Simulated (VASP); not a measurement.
Runs of VASP 6.6.1 on MoS. The structure is that of space group F-43m (No. 216), or close to it. The cells are those of the table. 

```tsv
spin	cell	gap on the mesh (eV)	pressure (GPa)	moment (μB)
off	a = 4.263 Å, angles 60.0°, 2 atoms	0.52	(b)	-
collinear, ferromagnetic start	a = 4.208 Å, angles 60.0°, 2 atoms	none	-0.9	4.00
off	a = 4.151 Å, angles 60.0°, 2 atoms	(d)	-7.0	-
off	a = 4.447 Å, angles 60.0°, 2 atoms	1.00	(c)	-
off	a = 4.093 Å, angles 60.0°, 2 atoms	none	-7.3	-
off	a = 4.002 Å, angles 60.0°, 2 atoms	-	-7.2	-
collinear, ferromagnetic start	a = 4.151 Å, angles 60.0°, 2 atoms	none	1.6	4.00
off	a = 4.344 Å, angles 60.0°, 2 atoms	(a)	-9.8	-
```

Alike in all rows: task single point; level PBE+U; potentials or basis VASP PAW PBE potentials, release 64 (Mo_sv, S); Mo d U = 4.38 eV; k mesh 12 × 12 × 12; cutoff (eV) 520; smearing gaussian 0.1 eV.

Q: Estimate the missing entries.

A: (a) 0.74; (b) -8.7; (c) -10.8; (d) 0.16.

Caveats: U without spin polarisation on a metal has little footing (some runs).

A k mesh can miss the band edges, and the runs leave out spin-orbit coupling on Mo.

A gap of «none» marks levels without a gap at the run's occupations.

Timing: 8 timed runs behind this (PBE+U single point; inputs of 2 atoms) took 22 to 60 s of wall time each (median 27 s), on one MPI rank of Intel Xeon 6975P-C (Granite Rapids). Launch command: `mpirun -np 1 vasp_std > vasp.out`. The hosts were shared, so the times are rough.
